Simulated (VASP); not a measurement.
# BP in VASP: single point with revPBE+D3(BJ)

Aim: the single point of BP with revPBE+D3(BJ).

Everything below comes from runs of VASP 6.6.1. Logs are shortened: lines on timing, memory, paths and dates and some standing lists are left out, and cuts for length are marked.

**1. The cell of the first run**

The cell holds a sheet with vacuum, 2 atoms: a = 3.209 Å, b = 3.209 Å, c = 23.800 Å, α = 90.00°, β = 90.00°, γ = 120.00°.

**2. Single point, revPBE+D3(BJ)**

INCAR

```
ALGO = Normal
DIPOL = 0.5 0.5 0.294
EDIFF = 1E-6
ENCUT = 420
GGA = RE
GGA_COMPAT = False
IDIPOL = 3
ISIF = 2
ISMEAR = 0
IVDW = 12
LASPH = True
LCHARG = False
LDIPOL = True
LREAL = False
LWAVE = False
NBANDS = 11
NELM = 120
NELMDL = -8
PREC = Accurate
SIGMA = 0.03
```

KPOINTS

```
k-points
0
Gamma
  12 12 1
```

POSCAR

```
BP
1.0
    3.2093184257      0.0000000000      0.0000000000
   -1.6046592129      2.7793512855      0.0000000000
    0.0000000000      0.0000000000     23.8000000000
B P
1 1
Direct
    0.3333333333      0.6666666667      0.2941176471
    0.6666666667      0.3333333333      0.2941176471
```

Potentials or basis: VASP PAW PBE potentials, release 64 (B, P).

Launch:

```
cat potpaw_PBE.64/B/POTCAR potpaw_PBE.64/P/POTCAR > POTCAR
mpirun -np 1 vasp_std > vasp.out
```

OUTCAR:

```text
EDIFF = 1E-6
   ENCUT = 420
   GGA = RE
   ISIF = 2
   ISMEAR = 0
   IVDW = 12
   LASPH = True
   LREAL = False
   NELM = 120
   NELMDL = -8
   PREC = Accurate
 IVDW          = 12

 ion  position               nearest neighbor table
   1  0.333  0.667  0.294-   2 1.85   2 1.85   2 1.85
   2  0.667  0.333  0.294-   1 1.85   1 1.85   1 1.85

  LATTYP: Found a hexagonal cell.
 ALAT       =     3.2093184257
 C/A-ratio  =     7.4159048256

  Lattice vectors:

 A1 = (   3.2093184257,   0.0000000000,   0.0000000000)
 A2 = (  -1.6046592129,   2.7793512855,   0.0000000000)
 A3 = (   0.0000000000,   0.0000000000,  23.8000000000)

Analysis of symmetry for initial positions (statically):
=====================================================================
 Subroutine PRICEL returns:
 Original cell was already a primitive cell.

 Routine SETGRP: Setting up the symmetry group for a
 hexagonal supercell.

 Subroutine GETGRP returns: Found 12 space group operations
 (whereof  6 operations were pure point group operations)
 out of a pool of 24 trial point group operations.

The static configuration has the point symmetry C_3v.
 The point group associated with its full space group is D_3h.

Analysis of symmetry for dynamics (positions and initial velocities):
=====================================================================
 Subroutine PRICEL returns:
 Original cell was already a primitive cell.

 Routine SETGRP: Setting up the symmetry group for a
 hexagonal supercell.

 Subroutine GETGRP returns: Found 12 space group operations
 (whereof  6 operations were pure point group operations)
 out of a pool of 24 trial point group operations.

The dynamic configuration has the point symmetry C_3v.
 The point group associated with its full space group is D_3h.

 Subroutine INISYM returns: Found 12 space group operations
 (whereof  6 operations are pure point group operations),
 and found     1 'primitive' translations

----------------------------------------------------------------------------------------

                                     Primitive cell

  volume of cell :     212.2918

  direct lattice vectors                    reciprocal lattice vectors
     3.209318426  0.000000000  0.000000000     0.311592640  0.179898094  0.000000000
    -1.604659213  2.779351286  0.000000000     0.000000000  0.359796189  0.000000000
     0.000000000  0.000000000 23.800000000     0.000000000  0.000000000  0.042016807

  length of vectors
     3.209318426  3.209318426 23.800000000     0.359796189  0.359796189  0.042016807

  position of ions in fractional coordinates (direct lattice)
     0.333333333  0.666666667  0.294117647
     0.666666667  0.333333333  0.294117647

  ion indices of the primitive-cell ions
   primitive index   ion index
                 1           1
                 2           2

----------------------------------------------------------------------------------------

 KPOINTS: k-points

Automatic generation of k-mesh.
 Grid dimensions read from file:
 generate k-points for:   12   12    1

 Generating k-lattice:

  Cartesian coordinates                     Fractional coordinates (reciprocal lattice)
     0.025966053  0.014991508  0.000000000     0.083333333 -0.000000000  0.000000000
     0.000000000  0.029983016  0.000000000     0.000000000  0.083333333  0.000000000
     0.000000000  0.000000000  0.042016807     0.000000000  0.000000000  1.000000000

  Length of vectors
     0.029983016  0.029983016  0.042016807

  Shift w.r.t. Gamma in fractional coordinates (k-lattice)
     0.000000000  0.000000000  0.000000000

 Subroutine IBZKPT returns following result:
 ===========================================

 Found     19 irreducible k-points:

 Following reciprocal coordinates:
            Coordinates               Weight
  0.000000  0.000000  0.000000      1.000000
  0.083333  0.000000  0.000000      6.000000
  0.166667  0.000000  0.000000      6.000000
  0.250000  0.000000  0.000000      6.000000
  0.333333  0.000000  0.000000      6.000000
  0.416667  0.000000  0.000000      6.000000
[... 11 lines left out ...]
  0.333333  0.250000  0.000000     12.000000
  0.333333  0.333333  0.000000      2.000000
   k-points           NKPTS =     19   k-points in BZ     NKDIM =     19   number of bands    NBANDS=     11
   number of dos      NEDOS =    301   number of ions     NIONS =      2
   total plane-waves  NPLWV =  92160
   dimension x,y,z NGX =    24 NGY =   24 NGZ =  160
   dimension x,y,z NGXF=    48 NGYF=   48 NGZF=  320
   ions per type =               1   1
   NGX,Y,Z   is equivalent  to a cutoff of  12.43, 12.43, 11.18 a.u.
   NGXF,Y,Z  is equivalent  to a cutoff of  24.86, 24.86, 22.35 a.u.
 SYSTEM =  unknown system
   PREC   = accura    normal or accurate (medium, high low for compatibility)
   ISTART =      0    job   : 0-new  1-cont  2-samecut
   ICHARG =      2    charge: 1-file 2-atom 10-const
   ISPIN  =      1    spin polarized calculation?
   LNONCOLLINEAR =      F non collinear calculations
   LSORBIT =      F    spin-orbit coupling
   LASPH  =      T    aspherical Exc in radial PAW
   ENCUT  =  420.0 eV  30.87 Ry    5.56 a.u.   5.36  5.36 39.77*2*pi/ulx,y,z
   NELM   =    120;   NELMIN=  2; NELMDL= -8     # of ELM steps
   EDIFF  = 0.1E-05   stopping-criterion for ELM
   LREAL  =      F    real-space projection
   EDIFFG = 0.1E-04   stopping-criterion for IOM
   NSW    =      0    number of steps for IOM
   IBRION =     -1    ionic relax: 0-MD 1-quasi-New 2-CG
   NFREE  =      0    steps in history (QN), initial steepest desc. (CG)
   ISIF   =      2    stress and relaxation
   ISYM   =      2    0-nonsym 1-usesym 2-fastsym
   POTIM  = 0.5000    time-step for ionic-motion
   TEBEG  =    0.0;   TEEND  =   0.0 temperature during run
   PSTRESS=    0.0 pullay stress
   NELECT =       8.0000    total number of electrons
   NUPDOWN=      -1.0000    fix difference up-down
   EMIN   =  10.00;   EMAX   =-10.00  energy-range for DOS
   EFERMI =   0.00;   METHOD = LEGACY
   ISMEAR =     0;   SIGMA  =   0.03  broadening in eV -4-tet -1-fermi 0-gaus
   EFERMI_NEDOS =   21; number of points for ismear=-14 and -15
   IALGO  =     38    algorithm
   IMIX   =      4    mixing-type and parameters
     AMIX     =   0.40;   BMIX     =  1.00
     AMIX_MAG =   1.60;   BMIX_MAG =  1.00
  volume/ion in A,a.u.               =     106.15       716.31
  Fermi-wavevector in a.u.,A,eV,Ry     =   0.548859  1.037192  4.098696  0.301246
  Thomas-Fermi vector in A             =   1.579735
   LORBIT       =      0    0 simple, 1 ext, 2 COOP (PROOUT), +10 PAW based schemes
   GGA     = RE    functional components
   LHFCALC =     F    Hartree Fock is set to
   AEXX    =    0.0000 exact exchange contribution
   IVDW    =    12    specifies the selected vdW correction
   LEPSILON=     F    determine dielectric tensor
   LRPA    =     F    only Hartree local field effects (RPA)
 non-spin polarized calculation
 Gauss-broadening in eV      SIGMA  =   0.03
  energy-cutoff  :      420.00
  volume of cell :      212.29
 maximum number of plane-waves:      4207
 NGX is ok and might be reduce to    24

 dipolmoment           0.000000      0.000000     -0.000000 electrons x Angstroem

 number of electron       8.0000001 magnetization

 dipolmoment           0.000000      0.000000      0.000001 electrons x Angstroem

 Free energy of the ion-electron system (eV)
  ---------------------------------------------------
  ext. energy  EPLUGINS =         0.00000000
  ---------------------------------------------------
  free energy    TOTEN  =       -11.74047215 eV

  energy without entropy =      -11.74047215  energy(sigma->0) =      -11.74047215

 E-fermi :  -3.5728     XC(G=0):  -1.8185

 val. band max:       -3.7064496005   @ k =   0.3333   0.3333   0.0000
 cond. band min:      -2.7788217895   @ k =   0.3333   0.3333   0.0000
 fundamental gap:      0.9276278110
 Fermi energy:        -3.5727712294

 k-point     1 :       0.0000    0.0000    0.0000
  band No.  band energies     occupation
      1     -17.3954      2.00000
      2      -7.8321      2.00000
      3      -5.3284      2.00000
      4      -5.3284      2.00000
      5       0.0713      0.00000
      6       0.9780      0.00000
      7       0.9780      0.00000
      8       1.0724      0.00000
      9       1.3783      0.00000
     10       1.8946      0.00000
     11       2.0109      0.00000

 k-point     2 :       0.0833    0.0000    0.0000
  band No.  band energies     occupation
      1     -17.2895      2.00000
      2      -7.7177      2.00000
      3      -5.8685      2.00000
      4      -5.5336      2.00000
      5       0.1885      0.00000
      6       0.7984      0.00000
      7       1.2052      0.00000
      8       1.4101      0.00000
      9       1.5199      0.00000
     10       2.1446      0.00000
     11       2.2717      0.00000

 k-point     3 :       0.1667    0.0000    0.0000
  band No.  band energies     occupation
      1     -16.9744      2.00000
      2      -7.3771      2.00000
      3      -7.1378      2.00000
      4      -6.0073      2.00000
      5       0.2752      0.00000
      6       0.6875      0.00000
      7       1.6017      0.00000
      8       1.9268      0.00000
      9       2.5424      0.00000
     10       2.5596      0.00000
     11       2.7813      0.00000

 k-point     4 :       0.2500    0.0000    0.0000
  band No.  band energies     occupation
      1     -16.4608      2.00000
      2      -8.6541      2.00000
      3      -6.8208      2.00000
      4      -6.5253      2.00000
      5      -0.1292      0.00000
      6       1.2828      0.00000
      7       1.4521      0.00000
      8       2.2791      0.00000
      9       2.6012      0.00000
     10       3.2175      0.00000
     11       3.4581      0.00000

 k-point     5 :       0.3333    0.0000    0.0000
  band No.  band energies     occupation
      1     -15.7780      2.00000
      2     -10.1486      2.00000
      3      -6.9526      2.00000
      4      -6.0771      2.00000
      5      -0.5007      0.00000
      6      -0.1401      0.00000
      7       2.1663      0.00000
      8       3.1963      0.00000
      9       3.5439      0.00000
     10       4.1489      0.00000
     11       4.3773      0.00000
[... 141 lines left out ...]
 k-point    16 :       0.4167    0.1667    0.0000
  band No.  band energies     occupation
      1     -14.3427      2.00000
      2     -11.8293      2.00000
      3      -8.6800      2.00000
      4      -4.4135      2.00000
      5      -2.2845      0.00000
      6       1.1747      0.00000
      7       3.9342      0.00000
      8       4.4116      0.00000
      9       5.4511      0.00000
     10       6.2476      0.00000
     11       6.5537      0.00000

 k-point    17 :       0.2500    0.2500    0.0000
  band No.  band energies     occupation
      1     -14.8038      2.00000
      2     -10.8958      2.00000
      3      -9.0583      2.00000
      4      -4.9728      2.00000
      5      -1.4315      0.00000
      6       2.4862      0.00000
      7       3.4864      0.00000
      8       3.5681      0.00000
      9       4.1857      0.00000
     10       4.8833      0.00000
     11       5.0364      0.00000

 k-point    18 :       0.3333    0.2500    0.0000
  band No.  band energies     occupation
      1     -14.2006      2.00000
      2     -11.5500      2.00000
      3      -9.5192      2.00000
      4      -4.1918      2.00000
      5      -2.3286      0.00000
      6       2.8066      0.00000
      7       3.1300      0.00000
      8       4.4060      0.00000
      9       5.4307      0.00000
     10       6.1175      0.00000
     11       6.3753      0.00000

 k-point    19 :       0.3333    0.3333    0.0000
  band No.  band energies     occupation
      1     -13.9415      2.00000
      2     -11.6289      2.00000
      3      -9.9437      2.00000
      4      -3.7064      2.00000
      5      -2.7788      0.00000
      6       2.7764      0.00000
      7       3.6351      0.00000
      8       4.8751      0.00000
      9       5.9463      0.00000
     10       6.9166      0.00000
     11       7.0065      0.00000

------------------------ aborting loop because EDIFF is reached ----------------------------------------

 vacuum level on the upper side and lower side of the slab       (xc-potential included)        -0.008        -0.008

 Edisp (eV)   -0.55524

 E8    (eV) :    -0.3756

  FORCE on cell =-STRESS in cart. coord.  units (eV):
  Direction    XX          YY          ZZ          XY          YZ          ZX
  --------------------------------------------------------------------------------------
  -------------------------------------------------------------------------------------
  Total      -0.06628    -0.06628    -0.00454     0.00000     0.00000     0.00000
  in kB      -0.50025    -0.50025    -0.03428     0.00000     0.00000     0.00000
  external pressure =       -0.34 kB  Pullay stress =        0.00 kB

 VOLUME and BASIS-vectors are now :
 -----------------------------------------------------------------------------
  energy-cutoff  :      420.00
  volume of cell :      212.29
      direct lattice vectors                 reciprocal lattice vectors
     3.209318426  0.000000000  0.000000000     0.311592640  0.179898094  0.000000000
    -1.604659213  2.779351286  0.000000000     0.000000000  0.359796189  0.000000000
     0.000000000  0.000000000 23.800000000     0.000000000  0.000000000  0.042016807

 POSITION                                       TOTAL-FORCE (eV/Angst)
 -----------------------------------------------------------------------------------
     -0.00000      1.85290      7.00000         0.000000      0.000000     -0.000000
      1.60466      0.92645      7.00000        -0.000000      0.000000      0.000000
 -----------------------------------------------------------------------------------
    total drift:                               -0.000000      0.000000     -0.000000

  FREE ENERGIE OF THE ION-ELECTRON SYSTEM (eV)
  ---------------------------------------------------
  free  energy   TOTEN  =       -12.2957164146 eV

  energy  without entropy=      -12.2957164146  energy(sigma->0) =      -12.29571641

 vacuum level on the upper side and lower side of the slab         1.334         1.334
```

Run time: 90 s. Hardware: 1 thread of Intel Xeon 8259CL, shared host; peak memory 0.29 GiB.

Results:

```
Free energy                : -12.2957 eV
Band gap on the k mesh     : 0.93 eV
Dispersion energy per atom : -0.278 eV
```

Caveat: the PAW data sets were made with another functional, which shifts forces and pressure a little.
